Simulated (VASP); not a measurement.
# InSb: single point with PBEsol

The system is InSb.

```
CELL_PARAMETERS angstrom
-0.03525 3.25734 3.25734
3.25734 -0.03525 3.25734
3.25734 3.25734 -0.03525
ATOMIC_POSITIONS crystal
In 0.99910 0.99910 0.99910
Sb 0.25090 0.25090 0.25090
```

This cell differs from its parent crystal: strained cell.

```json
{"Program": "VASP 6.6.1", "Task": "single point", "Functional": "PBEsol", "Potentials or basis": "VASP PAW PBE potentials, release 64 (In_d, Sb)", "Cutoff": "500 eV", "k mesh": "9 × 9 × 9", "Occupations": "gaussian, width 0.1 eV", "Spin": "no spin polarisation", "Dipole correction": "no", "Further INCAR settings": "ALGO = Normal; EDIFF = 1e-06; NBANDS = 16"}
```

```json
{
 "Pressure": "-0.6 GPa",
 "Band gap on the k mesh": "0.11 eV"
}
```

Stress tensor (GPa, compression positive):
```
-0.56  0.29  0.29
 0.29 -0.56  0.29
 0.29  0.29 -0.56
```

Levels at points of the mesh, in eV from the valence-band top:
```
           k point  band 5  band 6  band 7  band 8  band 9  band 10  band 11  band 12  band 13  band 14
(0.00, 0.00, 0.00)  -14.36  -10.51   -0.42    0.00    0.00     0.11     2.93     2.93     3.06     5.57
```

Wall time 97 s on 1 thread of Intel(R) Xeon(R) Processor (Emerald Rapids), with other jobs on the host, peak memory 0.26 GiB.

Caveat: the cell differs from its parent crystal (strained cell); semilocal functionals underestimate gaps, and a narrow one can read as zero; the PAW data sets were made with another functional, which shifts forces and pressure a little; spin-orbit coupling is left out, which moves the levels of the heavy elements. A k mesh can miss the band edges.
